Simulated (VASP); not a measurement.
# Li3Mg: relaxation of cell and atoms with LDA

Crystal: Li3Mg.

```
Li Mg
1.0
     0.00000    3.42888    3.42888
     3.42888    0.00000    3.42888
     3.42888    3.42888    0.00000
Li Mg
3 1
Direct
  0.25000 0.25000 0.25000
  0.50000 0.50000 0.50000
  0.75000 0.75000 0.75000
  0.00000 0.00000 0.00000
```

```
Program                : VASP 6.6.1
Task                   : relaxation of cell and atoms
Functional             : LDA
Potentials or basis    : VASP PAW LDA potentials, release 64 (Li_sv, Mg)
Cutoff                 : 750 eV
k mesh                 : 6 × 6 × 6
Occupations            : gaussian, width 0.1 eV
Spin                   : no spin polarisation
Dipole correction      : no
Further INCAR settings : ALGO = Normal; EDIFF = 1e-07; IBRION = 2; EDIFFG = -0.02; NSW = 80; ISIF = 3
```

```
Relaxed volume                        : 18.87 Å³/atom
Relaxed cell                          : a = 4.744 Å, b = 4.744 Å, c = 4.744 Å, α = 60.00°, β = 60.00°, γ = 60.00°
Space group after relaxing (to 0.1 Å) : Fm-3m (No. 225)
Energy gained by relaxing             : 6.3 meV/atom
Ionic steps                           : 3
Pressure after relaxing               : -0.1 GPa
Band gap on the k mesh                : zero (an odd number of electrons rules out a gap without spin polarisation)
```

The path:
```tsv
step	energy change (eV)	largest force (eV/Å)	pressure (GPa)	volume (Å³)
1	0.0000	0.0000	-1.37	80.63
2	-0.0145	0.0000	-0.94	78.63
3	-0.0252	0.0000	-0.12	75.47
```

Final structure:
```yaml
crystal:
  lattice:
    - [0.00000, 3.35417, 3.35417]
    - [3.35417, 0.00000, 3.35417]
    - [3.35417, 3.35417, 0.00000]
  atoms:
    - { symbol: Li, position: [0.25000, 0.25000, 0.25000] }
    - { symbol: Li, position: [0.50000, 0.50000, 0.50000] }
    - { symbol: Li, position: [0.75000, 0.75000, 0.75000] }
    - { symbol: Mg, position: [0.00000, 0.00000, 0.00000] }
```

Levels at points of the mesh, in eV from the Fermi level:
```tsv
k point	band 3	band 4	band 5	band 6	band 7	band 8
(0.00, 0.00, 0.00)	-45.28	-4.77	2.89	2.89	2.89	3.13
(0.50, 0.00, 0.00)	-45.28	-3.22	-2.19	2.19	2.19	2.22
(0.50, 0.50, 0.00)	-45.28	-2.54	-1.56	-0.19	-0.19	2.08
```

It took 76 s on 1 thread of Intel Xeon 8481C (shared host), peak memory 0.27 GiB.
